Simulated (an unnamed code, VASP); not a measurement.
This is a calculation of CuF for VASP 6.6.1.

The input POSCAR:

```
CuF
1.0
    2.4710065500      0.0000000000      0.0000000000
    0.0000000000      2.4710065500      0.0000000000
    0.0000000000      0.0000000000      3.4165013900
Cu F
1 1
Direct
    0.0000000000      0.0000000000      0.0000000000
    0.5000000000      0.5000000000      0.5000000000
```

Contents of INCAR.step1:

```
ALGO = Normal
EDIFF = 1E-5
ENCUT = 520
GGA = PE
ISIF = 2
ISMEAR = -1
LASPH = T
LREAL = F
LWAVE = T
NBANDS = 16
NELM = 80
PREC = Accurate
SIGMA = 0.05
```

File INCAR.step2:

```
AEXX = 0.5
ALGO = Normal
EDIFF = 1E-6
ENCUT = 520
GGA = PE
HFSCREEN = 0.2
ISIF = 2
ISMEAR = -1
ISTART = 1
LASPH = T
LCHARG = T
LELF = T
LHFCALC = T
LREAL = F
LVHAR = T
LWAVE = F
NBANDS = 16
NELM = 80
PREC = Accurate
PRECFOCK = Normal
SIGMA = 0.05
```

The input KPOINTS:

```
k-points
0
Gamma
  6 6 4
```

Potentials or basis: VASP PAW PBE potentials, release 64 (Cu, F).

Launch:

```sh
$ cat potpaw_PBE.64/Cu/POTCAR potpaw_PBE.64/F/POTCAR > POTCAR
$ cp INCAR.step1 INCAR
$ mpirun -np 1 vasp_std > vasp.out
$ cp INCAR.step2 INCAR
$ mpirun -np 1 vasp_std > vasp.out
```

Translate it to the unnamed code. Potentials there: unnamed-code PAW.

As run (the cutoff follows the program's own potentials):

input.yaml

```yaml
crystal:
  lattice:
    - [2.47100655, 0.0, 0.0]
    - [0.0, 2.47100655, 0.0]
    - [0.0, 0.0, 3.41650139]
  atoms:
    - { symbol: Cu, position: [0.0, 0.0, 0.0] }
    - { symbol: F, position: [0.5, 0.5, 0.5] }
hamiltonian:
  xc: { exchange: pbe, correlation: pbe, exx: { coeff: 0.5, omega: 0.2 } }
  pseudopotentials: { kind: paw }
kpoints:
  mp_grid: { grid: [6, 6, 4] }
scf:
  occupations: { method: fermi_dirac, width: 0.05 }
output:
  forces: true
  stress: true
  eigenvalues: true
```

Potentials or basis: unnamed-code PAW.

Run with:

```sh
$ dft run input.yaml --threads 2 --pin off --max-ram 5632MiB --backend cpu --events-out ev --progress --plain --runs-dir out
```

Both were run:

|  | VASP | unnamed code | unnamed code less VASP |
| --- | --- | --- | --- |
| gap on the k mesh at the Fermi level (eV) | 2.53 | 2.70 | +0.171 |
| least direct gap on the mesh (eV) | 3.52 | 3.66 | +0.144 |
| pressure (GPa) | -1.1 | -1.1 | -0.01 |
| traceless stress, the component that is largest in VASP (GPa) | -28.28 | -28.89 | -0.605 |

VASP's potentials were made for PBE, not for PBE-based screened hybrid. The functional is the same, so the differences come from potentials, cutoffs and numerics. VASP's potentials hold 18 valence electrons a cell and the unnamed code's 26, so a difference there can come from the potentials and not from the codes.

The k mesh is coarse, so the values compare programs but aren't converged.

How long it took:

- unnamed code: 20 s of wall time on 1 NVIDIA H100 GPU, with 2 threads of an AMD EPYC 7R13 (Zen 3).

Each time is that of a single run on a shared host, so it is rough. A run may also have computed things that aren't shown. The unnamed code was a development build.
